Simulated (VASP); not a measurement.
A run of VASP 6.6.1:

Contents of POSCAR:

```
TaN
1.0
    0.0000000000      2.1790013100      2.1790013100
    2.1790013100      0.0000000000      2.1790013100
    2.1790013100      2.1790013100      0.0000000000
Ta N
1 1
Direct
    0.5000000000      0.5000000000      0.5000000000
    0.0000000000      0.0000000000      0.0000000000
```

Contents of INCAR.step1:

```
SYSTEM = TaN
  PREC = Accurate
  ENCUT = 770
  ISMEAR = -1
  SIGMA = 0.05
  LREAL = .False.
  LASPH = .True.
  NELM = 200
  LMAXMIX = 4
  LDAU = .True.
  LDAUTYPE = 2
  LDAUL = 2 -1
  LDAUU = 5 0
  LDAUJ = 0 0
  GGA = PE
  ALGO = Normal
  EDIFF = 1E-5
  LWAVE = .True.
  LCHARG = .False.
  GGA_COMPAT = .False.
  IBRION = 2
  ISIF = 3
  EDIFFG = -0.005
  NELMIN = 4
  NSW = 100
```

Contents of INCAR.step2:

```
SYSTEM = TaN
  PREC = Accurate
  ENCUT = 770
  EDIFF = 1E-7
  ISMEAR = -1
  SIGMA = 0.05
  LREAL = .False.
  LASPH = .True.
  NELM = 200
  ALGO = Normal
  ISIF = 3
  LWAVE = .False.
  LCHARG = .False.
  LMAXMIX = 4
  LDAU = .True.
  LDAUTYPE = 2
  LDAUL = 2 -1
  LDAUU = 5 0
  LDAUJ = 0 0
  LDAUPRINT = 1
  METAGGA = R2SCAN
  LMIXTAU = .True.
  IBRION = 2
  NSW = 60
  EDIFFG = -0.01
  ISTART = 1
  GGA_COMPAT = .False.
  NELMIN = 4
```

File KPOINTS:

```
regular mesh
0
Gamma
  10 10 10
  0 0 0
```

Potentials or basis: VASP PAW PBE potentials, release 64 (Ta_sv_GW, N).

Run with:

```bash
$ cat potpaw_PBE.64/Ta_sv_GW/POTCAR potpaw_PBE.64/N/POTCAR > POTCAR
$ cp INCAR.step1 INCAR
$ mpirun -np 1 vasp_std > vasp.out
$ cp INCAR.step2 INCAR
$ mpirun -np 1 vasp_std > vasp.out
```

Hardware: 1 thread of AMD EPYC 9R45 (Zen 5), on a shared host.

Estimate the wall time of this run.

It took 6.5 min on 1 thread of AMD EPYC 9R45 (Zen 5), on a shared host, peak memory 0.17 GiB. Counts: k points 47, ion steps 4.
